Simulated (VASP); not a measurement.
# WCSe2O in VASP: notebook, part 2 of 2

VASP 6.6.1. Earlier steps stand in the parts before.

### Step 4. Single point, PBE+D3(BJ)

INCAR

```
SYSTEM = WCSe2O
ALGO = Normal ; DIPOL = 0.5 0.5 0.348
EDIFF = 1E-6 ; ENCUT = 520
GGA = PE ; GGA_COMPAT = .False.
IDIPOL = 3 ; ISIF = 2
ISMEAR = 0 ; IVDW = 12
LASPH = .True. ; LCHARG = .True.
LDIPOL = .True. ; LELF = .True.
LREAL = .False. ; LVACPOTAV = .True.
LVHAR = .True. ; LWAVE = .False.
NBANDS = 26 ; NELM = 120
NELMDL = -8 ; PREC = Accurate
SIGMA = 0.05
```

KPOINTS

```
k-points
0
Gamma
  9 9 1
  0 0 0
```

POSCAR

```
WCSe2O
1.0
    3.2857532504      0.0000000000      0.0000000000
   -1.6428766252      2.8455457854      0.0000000000
    0.0000000000      0.0000000000     22.5187095360
W Se O C
1 2 1 1
Direct
    0.0000000000      0.0000000000      0.2524280869
    0.3333333333      0.6666666667      0.3272261017
    0.3333333333      0.6666666667      0.1776300722
    0.8333333333      1.0000000000      0.4648894076
    0.8333333333      1.0000000000      0.5159580533
```

Potentials or basis: VASP PAW PBE potentials, release 64 (W_sv, Se, O, C).

Run with:

```console
cat potpaw_PBE.64/W_sv/POTCAR potpaw_PBE.64/Se/POTCAR potpaw_PBE.64/O/POTCAR potpaw_PBE.64/C/POTCAR > POTCAR
mpirun -np 1 vasp_std > vasp.out
```

OUTCAR:

```text
SYSTEM = WCSe2O
   EDIFF = 1E-6
   ENCUT = 520
   GGA = PE
   ISIF = 2
   ISMEAR = 0
   IVDW = 12
   LASPH = .True.
   LREAL = .False.
   NELM = 120
   NELMDL = -8
   PREC = Accurate
 IVDW          = 12

 ion  position               nearest neighbor table
   1  0.000  0.000  0.252-   3 2.54   3 2.54   3 2.54   2 2.54   2 2.54   2 2.54
   2  0.333  0.667  0.327-   1 2.54   1 2.54   1 2.54
   3  0.333  0.667  0.178-   1 2.54   1 2.54   1 2.54
   4  0.833  0.000  0.465-   5 1.15
   5  0.833  0.000  0.516-   4 1.15

  LATTYP: Found a hexagonal cell.
 ALAT       =     3.2857532504
 C/A-ratio  =     6.8534390199

  Lattice vectors:

 A1 = (   3.2857532504,   0.0000000000,   0.0000000000)
 A2 = (  -1.6428766252,   2.8455457854,   0.0000000000)
 A3 = (   0.0000000000,   0.0000000000,  22.5187095360)

Analysis of symmetry for initial positions (statically):
=====================================================================
 Subroutine PRICEL returns:
 Original cell was already a primitive cell.

 Routine SETGRP: Setting up the symmetry group for a
[... 181 lines left out ...]
 cond. band min:       0.1270304898   @ k =  -0.4444   0.4444   0.0000
 fundamental gap:      1.2587949432
 Fermi energy:        -0.7334509798

 k-point     1 :       0.0000    0.0000    0.0000
  band No.  band energies     occupation
      1     -75.1691      2.00000
      2     -39.4142      2.00000
      3     -39.2810      2.00000
      4     -39.2806      2.00000
      5     -25.8530      2.00000
      6     -15.9419      2.00000
[... 685 lines left out ...]
     25       4.6170      0.00000
     26       5.9190      0.00000

 [... further k-points ...]

------------------------ aborting loop because EDIFF is reached ----------------------------------------

 Edisp (eV)   -1.22511

 E8    (eV) :    -0.5419

  FORCE on cell =-STRESS in cart. coord.  units (eV):
  Direction    XX          YY          ZZ          XY          YZ          ZX
  --------------------------------------------------------------------------------------
  -------------------------------------------------------------------------------------
  Total       0.39492     0.40502    -0.70176     0.03004     0.04106     0.08157
  in kB       3.00520     3.08205    -5.34017     0.22859     0.31243     0.62075
  external pressure =        0.25 kB  Pullay stress =        0.00 kB

 VOLUME and BASIS-vectors are now :
 -----------------------------------------------------------------------------
  energy-cutoff  :      520.00
  volume of cell :      210.54
      direct lattice vectors                 reciprocal lattice vectors
     3.285753250  0.000000000  0.000000000     0.304344217  0.175713216  0.000000000
    -1.642876625  2.845545785  0.000000000     0.000000000  0.351426431  0.000000000
     0.000000000  0.000000000 22.518709536     0.000000000  0.000000000  0.044407518

 POSITION                                       TOTAL-FORCE (eV/Angst)
 -----------------------------------------------------------------------------------
      0.00000      0.00000      5.68435        -0.007095     -0.001881      0.009768
     -0.00000      1.89703      7.36871        -0.019567     -0.011046      0.021552
     -0.00000      1.89703      4.00000         0.000937     -0.000086     -0.048717
      2.73813      0.00000     10.46871         0.031808      0.015409      0.738333
      2.73813      0.00000     11.61871        -0.006083     -0.002397     -0.720936
 -----------------------------------------------------------------------------------
    total drift:                                0.000038      0.000010      0.000395

  FREE ENERGIE OF THE ION-ELECTRON SYSTEM (eV)
  ---------------------------------------------------
  free  energy   TOTEN  =       -37.5144260510 eV

  energy  without entropy=      -37.5144260510  energy(sigma->0) =      -37.51442605

 vacuum level on the upper side and lower side of the slab         4.285         3.933
```

stdout:

```text
POSCAR found type information on POSCAR W SeO C
 POSCAR found :  4 types and       5 ions
 scaLAPACK will be used
 LDA part: xc-table for (Slater+PW92), standard interpolation
 POSCAR, INCAR and KPOINTS ok, starting setup
 FFT: planning ... GRIDC
 FFT: planning ... GRID_SOFT
 FFT: planning ... GRID
 WAVECAR not read
 entering main loop
 -----------------------------------------------------------------------------
|                                                                             |
|           W    W    AA    RRRRR   N    N  II  N    N   GGGG   !!!           |
|           W    W   A  A   R    R  NN   N  II  NN   N  G    G  !!!           |
|           W    W  A    A  R    R  N N  N  II  N N  N  G       !!!           |
|           W WW W  AAAAAA  RRRRR   N  N N  II  N  N N  G  GGG   !            |
|           WW  WW  A    A  R   R   N   NN  II  N   NN  G    G                |
|           W    W  A    A  R    R  N    N  II  N    N   GGGG   !!!           |
|                                                                             |
|     Did not find any points to average over, which means that no vacuum     |
|     field-free region was found. Please increase the size of  your cell     |
|     in the dimension of the dipole correction to obtain accurate            |
|     workfunction values.                                                    |
|                                                                             |
 -----------------------------------------------------------------------------
```

It took 10 min on 1 thread of Intel Xeon 8259CL, shared host; peak memory 0.48 GiB.

What came out:

```
Free energy                : -37.5144 eV
Largest force              : 0.739 eV/Å
Band gap on the k mesh     : 1.26 eV (least direct gap 1.67 eV)
Dispersion energy per atom : -0.245 eV
```

Forces in eV/Å, atoms in the order of the input:
```
W   -0.007 -0.002  0.010
Se  -0.020 -0.011  0.022
Se   0.001  0.000 -0.049
O    0.032  0.015  0.738
C   -0.006 -0.002 -0.721
```

Levels at points of the mesh, in eV from the valence-band top:
```
           k point  band 14  band 15  band 16  band 17  band 18  band 19  band 20  band 21  band 22  band 23
(0.00, 0.00, 0.00)    -2.30    -2.20    -1.17    -1.17    -0.39     2.99     2.99     3.15     3.15     3.60
```

Caveat: spin-orbit coupling is left out, which moves the levels of the heavy elements.

### Step 5. The runs side by side

```tsv
cell	gap on the mesh (eV)	largest force (eV/Å)
as given, atomic positions A	1.08	0.89
as given, atomic positions B	1.20	0.76
as given, atomic positions C	1.26	0.74
```

Alike in all rows: task single point; level PBE+D3(BJ); potentials or basis VASP PAW PBE potentials, release 64 (W_sv, Se, O, C); no spin polarisation; k mesh 9 × 9 × 1; cutoff (eV) 520; smearing gaussian 0.05 eV.

Caveats: spin-orbit coupling is left out, which moves the levels of the heavy elements.

Absolute energies hang on the potentials; compare differences alone.
